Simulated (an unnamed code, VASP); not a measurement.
# Two plane-wave programs on SrGe2Mo2

The input INCAR:

```
PREC = Accurate ; ENCUT = 520
EDIFF = 1E-6 ; ISMEAR = 0
SIGMA = 0.1 ; LREAL = False
LASPH = True ; NELM = 60
ALGO = Normal ; ISIF = 2
LWAVE = False ; LCHARG = True
GGA = PE ; LELF = True
LVHAR = True ; NBANDS = 41
```

The input KPOINTS:

```
Automatic mesh
0
Gamma
  4 4 4
```

Contents of POSCAR:

```
SrGe2Mo2
1.0
    3.8969938100      0.0000000000      0.0000000000
    0.0000000000      3.8969938100      0.0000000000
    0.0000000000      0.0000000000      7.0554326300
Sr Ge Mo
1 2 2
Direct
    0.5000000000      0.5000000000      0.6981374900
    0.5000000000      0.5000000000      0.9950288000
    0.5000000000      0.5000000000      0.3313376600
    0.5000000000      0.0000000000      0.2695922900
    0.0000000000      0.5000000000      0.2695922900
```

Input for the unnamed code:

```yaml
crystal:
  lattice:
    - [3.89699381, 0.0, 0.0]
    - [0.0, 3.89699381, 0.0]
    - [0.0, 0.0, 7.05543263]
  atoms:
    - { symbol: Sr, position: [0.5, 0.5, 0.69813749] }
    - { symbol: Ge, position: [0.5, 0.5, 0.9950288] }
    - { symbol: Ge, position: [0.5, 0.5, 0.33133766] }
    - { symbol: Mo, position: [0.5, 0.0, 0.26959229] }
    - { symbol: Mo, position: [0.0, 0.5, 0.26959229] }
basis:
  ecutwfc: 420
kpoints:
  mp_grid: { grid: [4, 4, 4] }
hamiltonian:
  xc: pbe
scf:
  occupations: { method: gaussian, width: 0.1 }
  lower_state_search: "off"
output:
  forces: true
  stress: true
  eigenvalues: true
```

Alike in both runs: task single point; functional PBE; k mesh 4 × 4 × 4; occupations gaussian, width 0.1 eV; no spin polarisation.

```csv
,VASP,unnamed code
version,VASP 6.6.1,unnamed code
potentials or method,"VASP PAW PBE potentials, release 64 (Sr_sv, Ge_d, Mo_sv)","scalar-relativistic, plane waves, PAW"
plane-wave cutoff (eV),520,420
valence electrons in the cell,66,66
```

```csv
,VASP,unnamed code,unnamed code less VASP
gap on the k mesh at the Fermi level (eV),none,none,-
rms of the force components (eV/Å),5.697,5.580,-0.1168
```

Atom by atom the forces differ by 0.120 eV/Å (rms over components). A gap of «none» marks a metal or a gap that the smearing closes.

The k mesh is coarse, so the values compare programs but aren't converged.

Run times:

|  | unnamed code | VASP |
| --- | --- | --- |
| wall time | 3.5 s | not given |
| run on | 1 thread | 1 core |
| processor | Intel Xeon 6975P-C (Granite Rapids) | virtual AMD Turin |
| launch command | `dft run input.yaml --threads 1 --pin off --max-ram 2560MiB --backend cpu --events-out ev --progress --plain --runs-dir out` | `mpirun -np 1 vasp_std > vasp.out` |

Each time is that of a single run on a host shared with other jobs, which can slow it. A time includes anything else that the run computed. The unnamed code was a development build. These times show the scale of the cost.
